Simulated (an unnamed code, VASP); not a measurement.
**Li3TaO4: VASP beside the unnamed code**

```
Li Ta O
1.0
    -2.04226    2.04226    4.25296
     2.04226   -2.04226    4.25296
     2.04226    2.04226   -4.25296
Li Ta O
3 1 4
Direct
  0.53301 0.53301 0.00000
  0.25130 0.75130 0.50000
  0.75130 0.25130 0.50000
  0.99679 0.99679 0.00000
  0.99737 0.49737 0.50000
  0.76895 0.76895 0.00000
  0.49737 0.99737 0.50000
  0.22006 0.22006 0.00000
```

Alike in both runs: functional PBEsol; k mesh 10 × 10 × 10; occupations gaussian, width 0.05 eV; no spin polarisation.

The unnamed code relaxed the structure, and its values are those at the end. VASP's run is a single point on that final structure, the one shown.

|  | VASP | unnamed code |
| --- | --- | --- |
| version | VASP 6.6.1 | unnamed code |
| potentials or method | VASP PAW PBE potentials, release 64 (Li_sv, Ta_pv, O) | scalar-relativistic, plane waves, PAW |
| plane-wave cutoff (eV) | 520 | 420 |
| valence electrons in the cell | 44 | 46 |

|  | VASP | unnamed code | unnamed code less VASP |
| --- | --- | --- | --- |
| gap on the k mesh at the Fermi level (eV) | 1.61 | 1.66 | +0.047 |
| least direct gap on the mesh (eV) | 1.67 | 1.72 | +0.051 |
| rms of the force components (eV/Å) | 0.042 | 0.000 | -0.0422 |

VASP's potentials were made for PBE, not for PBEsol. The functional is the same, so the differences come from potentials, cutoffs and numerics. VASP's potentials hold 44 valence electrons a cell and the unnamed code's 46, so a difference there can come from the potentials and not from the codes. The unnamed code's warnings: stress scf threshold loose.

Neither program's run includes spin-orbit coupling. Noted on VASP's run: the cutoff is under 1.25 times that of the potentials, so the pressure is a little rough.

Time and hardware:

- unnamed code: 23 s of wall time on 2 threads of an AMD EPYC 9R45 (Zen 5), started by `dft run input.yaml --threads 2 --pin off --max-ram 5120MiB --backend cpu --events-out ev --progress --plain --runs-dir out`.

Each run was timed once on a host shared with other jobs, which can slow it. The unnamed code's time covers its whole relaxation, of 6 steps. The unnamed code was a development build. These times show the scale of the cost.
